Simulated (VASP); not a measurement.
# NdAgO4 (P4/mmm) in VASP: further runs

The runs below take NdAgO4 through single point, relaxation of cell and atoms, with PBE.

Program: VASP 6.6.1. These are calculated values, not measurements. Logs are shortened: lines on timing, memory, paths and dates and some standing lists are left out, and cuts for length are marked.

### 1 The cell of the first run

The structure is tetragonal, space group P4/mmm (No. 123). The conventional cell has a = 3.703 Å, b = 3.703 Å, c = 5.315 Å, α = 90.00°, β = 90.00°, γ = 90.00°. Nd (site symmetry 4/mmm) has 8 O at 2.33 Å within 3.1 Å. Within 2.9 Å of Ag (site symmetry 4/mmm) lie 8 O at 2.23 Å. O (site symmetry 2mm) has 2 Ag at 2.23 Å and 2 Nd at 2.33 Å and 6 O at 2.49 to 2.83 Å within 2.9 Å.

The cell was generated, and may not be a known phase.

### 2 Single point, PBE

INCAR

```
SYSTEM = NdAgO4
  PREC = Accurate
  ENCUT = 600
  EDIFF = 1E-6
  ISMEAR = 0
  SIGMA = 0.1
  LREAL = .FALSE.
  LASPH = .TRUE.
  NELM = 200
  ALGO = Normal
  ISIF = 2
  LWAVE = .FALSE.
  LCHARG = .FALSE.
  GGA = PE
  NBANDS = 32
  GGA_COMPAT = .FALSE.
  LMAXMIX = 6
```

KPOINTS

```
Automatic mesh
0
G
  6 6 4
  0 0 0
```

POSCAR

```
NdAgO4
1.0
    3.7033918900      0.0000000000      0.0000000000
    0.0000000000      3.7033918900      0.0000000000
    0.0000000000      0.0000000000      5.3151938900
Nd Ag O
1 1 4
Direct
    0.0000000000      0.0000000000      0.0000000000
    0.5000000000      0.5000000000      0.5000000000
    0.5000000000      0.0000000000      0.7338745000
    0.0000000000      0.5000000000      0.2661255000
    0.5000000000      0.0000000000      0.2661255000
    0.0000000000      0.5000000000      0.7338745000
```

Potentials or basis: VASP PAW PBE potentials, release 64 (Nd_3, Ag, O), 4f in core.

Run with:

```sh
> cat potpaw_PBE.64/Nd_3/POTCAR potpaw_PBE.64/Ag/POTCAR potpaw_PBE.64/O/POTCAR > POTCAR
> mpirun -np 1 vasp_std > vasp.out
```

OUTCAR:

```text
SYSTEM = NdAgO4
   PREC = Accurate
   ENCUT = 600
   EDIFF = 1E-6
   ISMEAR = 0
   LREAL = .FALSE.
   LASPH = .TRUE.
   NELM = 200
   ISIF = 2
   GGA = PE

 ion  position               nearest neighbor table
   1  0.000  0.000  0.000-   3 2.33   4 2.33   5 2.33   6 2.33   4 2.33   6 2.33   3 2.33   5 2.33

   2  0.500  0.500  0.500-   3 2.23   4 2.23   5 2.23   6 2.23   3 2.23   5 2.23   4 2.23   6 2.23

   3  0.500  0.000  0.734-   2 2.23   2 2.23   1 2.33   1 2.33
   4  0.000  0.500  0.266-   2 2.23   2 2.23   1 2.33   1 2.33
   5  0.500  0.000  0.266-   2 2.23   2 2.23   1 2.33   1 2.33
   6  0.000  0.500  0.734-   2 2.23   2 2.23   1 2.33   1 2.33

  LATTYP: Found a simple tetragonal cell.
 ALAT       =     3.7033918900
 C/A-ratio  =     1.4352231813

  Lattice vectors:

 A1 = (   3.7033918900,   0.0000000000,   0.0000000000)
 A2 = (   0.0000000000,   3.7033918900,   0.0000000000)
 A3 = (   0.0000000000,   0.0000000000,   5.3151938900)

Analysis of symmetry for initial positions (statically):
=====================================================================
 Subroutine PRICEL returns:
 Original cell was already a primitive cell.

 Routine SETGRP: Setting up the symmetry group for a
 simple tetragonal supercell.

 Subroutine GETGRP returns: Found 16 space group operations
 (whereof 16 operations were pure point group operations)
 out of a pool of 16 trial point group operations.

The static configuration has the point symmetry D_4h.

Analysis of symmetry for dynamics (positions and initial velocities):
=====================================================================
 Subroutine PRICEL returns:
 Original cell was already a primitive cell.

 Routine SETGRP: Setting up the symmetry group for a
 simple tetragonal supercell.

 Subroutine GETGRP returns: Found 16 space group operations
 (whereof 16 operations were pure point group operations)
 out of a pool of 16 trial point group operations.

The dynamic configuration has the point symmetry D_4h.

 Subroutine INISYM returns: Found 16 space group operations
 (whereof 16 operations are pure point group operations),
 and found     1 'primitive' translations

----------------------------------------------------------------------------------------

                                     Primitive cell

  volume of cell :      72.8985

  direct lattice vectors                    reciprocal lattice vectors
     3.703391890  0.000000000  0.000000000     0.270022733  0.000000000  0.000000000
     0.000000000  3.703391890  0.000000000     0.000000000  0.270022733  0.000000000
     0.000000000  0.000000000  5.315193890     0.000000000  0.000000000  0.188139891

  length of vectors
     3.703391890  3.703391890  5.315193890     0.270022733  0.270022733  0.188139891

  position of ions in fractional coordinates (direct lattice)
     0.000000000  0.000000000  0.000000000
     0.500000000  0.500000000  0.500000000
     0.500000000  0.000000000  0.733874500
     0.000000000  0.500000000  0.266125500
     0.500000000  0.000000000  0.266125500
     0.000000000  0.500000000  0.733874500

  ion indices of the primitive-cell ions
   primitive index   ion index
                 1           1
                 2           2
                 3           3
                 4           4
                 5           5
                 6           6

----------------------------------------------------------------------------------------

 KPOINTS: Automatic mesh

Automatic generation of k-mesh.
 Grid dimensions read from file:
 generate k-points for:    6    6    4

 Generating k-lattice:

  Cartesian coordinates                     Fractional coordinates (reciprocal lattice)
     0.045003789  0.000000000  0.000000000     0.166666667  0.000000000  0.000000000
     0.000000000  0.045003789  0.000000000     0.000000000  0.166666667  0.000000000
     0.000000000  0.000000000  0.047034973     0.000000000  0.000000000  0.250000000

  Length of vectors
     0.045003789  0.045003789  0.047034973

  Shift w.r.t. Gamma in fractional coordinates (k-lattice)
     0.000000000  0.000000000  0.000000000

 Subroutine IBZKPT returns following result:
 ===========================================

 Found     30 irreducible k-points:

 Following reciprocal coordinates:
            Coordinates               Weight
  0.000000  0.000000  0.000000      1.000000
  0.166667  0.000000  0.000000      4.000000
  0.333333  0.000000  0.000000      4.000000
  0.500000  0.000000  0.000000      2.000000
  0.166667  0.166667  0.000000      4.000000
  0.333333  0.166667  0.000000      8.000000
[... 16 lines left out ...]
  0.333333  0.000000  0.500000      4.000000
  0.500000  0.000000  0.500000      2.000000
 [... further k-points ...]
   k-points           NKPTS =     30   k-points in BZ     NKDIM =     30   number of bands    NBANDS=     32
   number of dos      NEDOS =    301   number of ions     NIONS =      6
   total plane-waves  NPLWV =  37800
   dimension x,y,z NGX =    30 NGY =   30 NGZ =   42
   dimension x,y,z NGXF=    60 NGYF=   60 NGZF=   84
   ions per type =               1   1   4
   NGX,Y,Z   is equivalent  to a cutoff of  13.47, 13.47, 13.14 a.u.
   NGXF,Y,Z  is equivalent  to a cutoff of  26.93, 26.93, 26.27 a.u.
 SYSTEM =  NdAgO4
   PREC   = accura    normal or accurate (medium, high low for compatibility)
   ISTART =      0    job   : 0-new  1-cont  2-samecut
   ICHARG =      2    charge: 1-file 2-atom 10-const
   ISPIN  =      1    spin polarized calculation?
   LNONCOLLINEAR =      F non collinear calculations
   LSORBIT =      F    spin-orbit coupling
   LASPH  =      T    aspherical Exc in radial PAW
   ENCUT  =  600.0 eV  44.10 Ry    6.64 a.u.   7.40  7.40 10.62*2*pi/ulx,y,z
   NELM   =    200;   NELMIN=  2; NELMDL= -5     # of ELM steps
   EDIFF  = 0.1E-05   stopping-criterion for ELM
   LREAL  =      F    real-space projection
   EDIFFG = 0.1E-04   stopping-criterion for IOM
   NSW    =      0    number of steps for IOM
   IBRION =     -1    ionic relax: 0-MD 1-quasi-New 2-CG
   NFREE  =      0    steps in history (QN), initial steepest desc. (CG)
   ISIF   =      2    stress and relaxation
   ISYM   =      2    0-nonsym 1-usesym 2-fastsym
   POTIM  = 0.5000    time-step for ionic-motion
   TEBEG  =    0.0;   TEEND  =   0.0 temperature during run
   PSTRESS=    0.0 pullay stress
   NELECT =      46.0000    total number of electrons
   NUPDOWN=      -1.0000    fix difference up-down
   EMIN   =  10.00;   EMAX   =-10.00  energy-range for DOS
   EFERMI =   0.00;   METHOD = LEGACY
   ISMEAR =     0;   SIGMA  =   0.10  broadening in eV -4-tet -1-fermi 0-gaus
   EFERMI_NEDOS =   21; number of points for ismear=-14 and -15
   IALGO  =     38    algorithm
   IMIX   =      4    mixing-type and parameters
     AMIX     =   0.40;   BMIX     =  1.00
     AMIX_MAG =   1.60;   BMIX_MAG =  1.00
  volume/ion in A,a.u.               =      12.15        81.99
  Fermi-wavevector in a.u.,A,eV,Ry     =   1.404175  2.653506 26.826715  1.971708
  Thomas-Fermi vector in A             =   2.526763
   LORBIT       =      0    0 simple, 1 ext, 2 COOP (PROOUT), +10 PAW based schemes
   GGA     = PE    functional components
   LHFCALC =     F    Hartree Fock is set to
   AEXX    =    0.0000 exact exchange contribution
   IVDW    =     0    specifies the selected vdW correction
   LEPSILON=     F    determine dielectric tensor
   LRPA    =     F    only Hartree local field effects (RPA)
 non-spin polarized calculation
 Gauss-broadening in eV      SIGMA  =   0.10
  energy-cutoff  :      600.00
  volume of cell :       72.90
 maximum number of plane-waves:      2465
 NGX is ok and might be reduce to    30
   NGX = 15   NGY = 15   NGZ = 21

 number of electron      45.9999979 magnetization

 Free energy of the ion-electron system (eV)
  ---------------------------------------------------
  ext. energy  EPLUGINS =         0.00000000
  ---------------------------------------------------
  free energy    TOTEN  =       -32.45081791 eV

  energy without entropy =      -32.41893130  energy(sigma->0) =      -32.43487461

 E-fermi :   3.4747     XC(G=0): -11.3305

 val. band max:        3.4744678344   @ k =   0.5000   0.1667   0.5000
 cond. band min:       3.4751992251   @ k =   0.3333   0.3333   0.0000
 fundamental gap:      0.0007313907
 Fermi energy:         3.4746594312

 k-point     1 :       0.0000    0.0000    0.0000
  band No.  band energies     occupation
      1     -31.0269      2.00000
      2     -15.2004      2.00000
      3     -14.2664      2.00000
      4     -13.1471      2.00000
      5     -12.2815      2.00000
      6     -12.2815      2.00000
[... 24 lines left out ...]
     31      14.9196      0.00000
     32      14.9196      0.00000

 k-point     2 :       0.1667    0.0000    0.0000
  band No.  band energies     occupation
      1     -31.0099      2.00000
      2     -15.0549      2.00000
      3     -14.5268      2.00000
      4     -13.5171      2.00000
      5     -12.3805      2.00000
      6     -12.2634      2.00000
[... 24 lines left out ...]
     31      14.7882      0.00000
     32      14.8552      0.00000

 k-point     3 :       0.3333    0.0000    0.0000
  band No.  band energies     occupation
      1     -30.9757      2.00000
      2     -15.1133      2.00000
      3     -14.6782      2.00000
      4     -13.5725      2.00000
      5     -12.7894      2.00000
      6     -12.2267      2.00000
[... 24 lines left out ...]
     31      14.0428      0.00000
     32      14.7686      0.00000

 k-point     4 :       0.5000    0.0000    0.0000
  band No.  band energies     occupation
      1     -30.9583      2.00000
      2     -15.3743      2.00000
      3     -14.3929      2.00000
      4     -13.5385      2.00000
      5     -13.1011      2.00000
      6     -12.2081      2.00000
[... 24 lines left out ...]
     31      13.8831      0.00000
     32      14.7246      0.00000

 k-point     5 :       0.1667    0.1667    0.0000
  band No.  band energies     occupation
      1     -30.9930      2.00000
      2     -14.9061      2.00000
      3     -14.5968      2.00000
      4     -14.0281      2.00000
      5     -12.4959      2.00000
      6     -11.7948      2.00000
[... 584 lines left out ...]
     31      14.1308      0.00000
     32      14.1308      0.00000

 k-point    22 :       0.1667    0.0000    0.5000
  band No.  band energies     occupation
      1     -31.0092      2.00000
      2     -15.4379      2.00000
      3     -14.0666      2.00000
      4     -13.0680      2.00000
      5     -12.9540      2.00000
      6     -12.2618      2.00000
[... 24 lines left out ...]
     31      13.4525      0.00000
     32      14.2191      0.00000

 k-point    23 :       0.3333    0.0000    0.5000
  band No.  band energies     occupation
      1     -30.9751      2.00000
      2     -14.9910      2.00000
      3     -14.8230      2.00000
      4     -13.3430      2.00000
      5     -13.1791      2.00000
      6     -12.2236      2.00000
[... 24 lines left out ...]
     31      13.4296      0.00000
     32      14.4138      0.00000

 k-point    24 :       0.5000    0.0000    0.5000
  band No.  band energies     occupation
      1     -30.9580      2.00000
      2     -15.1193      2.00000
      3     -14.5951      2.00000
      4     -13.7364      2.00000
      5     -13.2060      2.00000
      6     -12.2042      2.00000
[... 24 lines left out ...]
     31      13.7941      0.00000
     32      13.8756      0.00000

 [... further k-points ...]

------------------------ aborting loop because EDIFF is reached ----------------------------------------

  FORCE on cell =-STRESS in cart. coord.  units (eV):
  Direction    XX          YY          ZZ          XY          YZ          ZX
  --------------------------------------------------------------------------------------
  -------------------------------------------------------------------------------------
  Total        7.9822004      7.9822004      7.2310974      0.0000000      0.0000000     -0.0000000
  in kB      175.4344000    175.4344000    158.9265067      0.0000000      0.0000000     -0.0000000
  external PRESSURE =     169.9317689 kB  Pullay stress =       0.0000000 kB

 VOLUME and BASIS-vectors are now :
 -----------------------------------------------------------------------------
  energy-cutoff  :      600.00
  volume of cell :       72.90
      direct lattice vectors                 reciprocal lattice vectors
     3.703391890  0.000000000  0.000000000     0.270022733  0.000000000  0.000000000
     0.000000000  3.703391890  0.000000000     0.000000000  0.270022733  0.000000000
     0.000000000  0.000000000  5.315193890     0.000000000  0.000000000  0.188139891

 POSITION                                       TOTAL-FORCE (eV/Angst)
 -----------------------------------------------------------------------------------
      0.00000      0.00000      0.00000        -0.000000     -0.000000     -0.000000
      1.85170      1.85170      2.65760        -0.000000     -0.000000     -0.000000
      1.85170      0.00000      3.90069         0.000000     -0.000000     -0.754256
      0.00000      1.85170      1.41451         0.000000     -0.000000      0.754256
      1.85170      0.00000      1.41451        -0.000000      0.000000      0.754256
      0.00000      1.85170      3.90069        -0.000000     -0.000000     -0.754256
 -----------------------------------------------------------------------------------
    total drift:                                0.000000      0.000000      0.000000

  FREE ENERGIE OF THE ION-ELECTRON SYSTEM (eV)
  ---------------------------------------------------
  free  energy   TOTEN  =       -32.4508179107 eV

  energy  without entropy=      -32.4189313050  energy(sigma->0) =      -32.43487461
```

Run time: 95 s. Hardware: 1 thread of Intel Xeon Platinum 8259CL at 2.50GHz (Skylake/Cascade Lake), shared host; peak memory 0.24 GiB.

Results:

```
Free energy            : -32.4508 eV
Pressure               : 17.0 GPa
Largest force          : 0.754 eV/Å
Band gap on the k mesh : zero (bands 23 and 24 overlap by 0.47 eV)
```

Forces in eV/Å, atoms in the order of the input:
```
Nd   0.000  0.000  0.000
Ag   0.000  0.000  0.000
O    0.000  0.000 -0.754
O    0.000  0.000  0.754
O    0.000  0.000  0.754
O    0.000  0.000 -0.754
```

Caveat: the cell stands under pressure; spin-orbit coupling is left out, which moves the levels of the heavy elements; the 4f electrons are frozen in the core, so they carry no moment and show no levels; the run has no spin polarisation.

### 3 Single point, PBE

This run uses another cell than the first one, of 13.45 Å³/atom.

INCAR

```
PREC = Accurate
ENCUT = 600
EDIFF = 1E-6
ISMEAR = 0
SIGMA = 0.1
LREAL = F
LASPH = T
NELM = 200
ALGO = Normal
ISIF = 2
LWAVE = F
LCHARG = F
GGA = PE
NBANDS = 32
GGA_COMPAT = F
LMAXMIX = 6
```

KPOINTS

```
regular mesh
0
Gamma
  6 6 4
```

POSCAR

```
NdAgO4
1.0
    3.8740199967      0.0000000000      0.0000000000
    0.0000000000      3.8740199967      0.0000000000
    0.0000000000      0.0000000000      5.3770146539
Nd Ag O
1 1 4
Direct
    0.0000000000      0.0000000000      0.0000000000
    0.5000000000      0.5000000000      0.5000000000
    0.5000000000      0.0000000000      0.7299959745
    0.0000000000      0.5000000000      0.2700040255
    0.5000000000      0.0000000000      0.2700040255
    0.0000000000      0.5000000000      0.7299959745
```

Potentials or basis: VASP PAW PBE potentials, release 64 (Nd_3, Ag, O), 4f in core.

Run with:

```sh
> cat potpaw_PBE.64/Nd_3/POTCAR potpaw_PBE.64/Ag/POTCAR potpaw_PBE.64/O/POTCAR > POTCAR
> mpirun -np 1 vasp_std > vasp.out
```

Wall time 98 s (1 thread of Intel Xeon Platinum 8259CL at 2.50GHz (Skylake/Cascade Lake), shared host); peak memory 0.27 GiB.

It converged, with:

```
Free energy            : -32.8836 eV
Pressure               : 0.1 GPa
Largest force          : 0.007 eV/Å
Band gap on the k mesh : zero (bands 23 and 24 overlap by 0.55 eV)
```

Forces on the atoms (eV/Å):
```
Nd   0.000  0.000  0.000
Ag   0.000  0.000  0.000
O    0.000  0.000 -0.007
O    0.000  0.000  0.007
O    0.000  0.000  0.007
O    0.000  0.000 -0.007
```

Stress tensor (GPa, compression positive):
```
 0.31  0.00  0.00
 0.00  0.31  0.00
 0.00  0.00 -0.21
```

Levels at points of the mesh, in eV from the Fermi level:
```csv
k point,band 21,band 22,band 23,band 24,band 25,band 26
"(0.00, 0.00, 0.00)",-0.42,-0.21,0.11,0.65,0.65,4.20
"(0.50, 0.00, 0.00)",-0.49,-0.46,-0.28,0.41,0.47,6.43
"(0.50, 0.50, 0.00)",-0.21,0.02,0.02,0.09,0.79,4.53
"(0.00, 0.00, 0.50)",-0.46,-0.46,0.05,0.48,0.48,5.58
"(0.50, 0.00, 0.50)",-0.93,-0.64,-0.61,-0.28,0.04,6.62
"(0.50, 0.50, 0.50)",-0.31,-0.14,-0.11,-0.11,0.88,5.21
```

Caveat: spin-orbit coupling is left out, which moves the levels of the heavy elements; the 4f electrons are frozen in the core, so they carry no moment and show no levels; the run has no spin polarisation. With open d or f shells a metallic result of PBE can be an artefact of self-interaction; +U or a hybrid may open a gap.

(Part 1 of 2 ends here.)

The gap in the log of VASP goes by the Fermi energy; the results here count the filled bands.